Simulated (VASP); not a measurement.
Set up this calculation in VASP 6.6.1, as the native input.

- Task: single point
- Functional: PBEsol
- Potentials or basis: VASP PAW PBE potentials, release 64 (Fe)
- Cutoff: 520 eV
- k mesh: 18 × 18 × 1
- Occupations: fermi-dirac, width 0.1 eV
- Spin: collinear spin, ferromagnetic start
- Starting moments: [2.5] μB
- Dipole correction: yes
- Further INCAR settings: ALGO = Normal; EDIFF = 1e-06; NBANDS = 14

The structure of Fe lies in POSCAR:

```
Fe
1.0
    2.4145914292      0.0000000000      0.0000000000
   -0.8048638097      2.2764986311      0.0000000000
    0.0000000000      0.0000000000      7.0000000000
Fe
1
Direct
    0.0000000000      0.0000000000      0.5000000000
```

The input as run:

INCAR

```
  PREC = Accurate
  ENCUT = 520
  EDIFF = 1E-6
  ISMEAR = -1
  SIGMA = 0.1
  LREAL = False
  LASPH = True
  NELM = 150
  ALGO = Normal
  ISIF = 2
  LWAVE = False
  LCHARG = False
  ISPIN = 2
  MAGMOM = 2.5
  LORBIT = 11
  LMAXMIX = 4
  LDIPOL = True
  IDIPOL = 3
  DIPOL = 0.5 0.5 0.500
  GGA = PS
  NBANDS = 14
```

KPOINTS

```
Automatic mesh
0
Gamma
  18 18 1
```

Potentials or basis: VASP PAW PBE potentials, release 64 (Fe).

The run is started by

```console
$ cat potpaw_PBE.64/Fe/POTCAR > POTCAR
$ mpirun -np 1 vasp_std > vasp.out
```

Results of the run:

| Item | Value |
| --- | --- |
| Net moment | 2.85 μB per cell |
| Site moments | Fe +2.77 μB |
| Valence electrons inside the program's atomic spheres | Fe 6.96 |

Wall time 56 s on 1 thread of AMD EPYC 9R45 96-Core Processor (Zen 5), with other jobs on the host, peak memory 0.17 GiB.
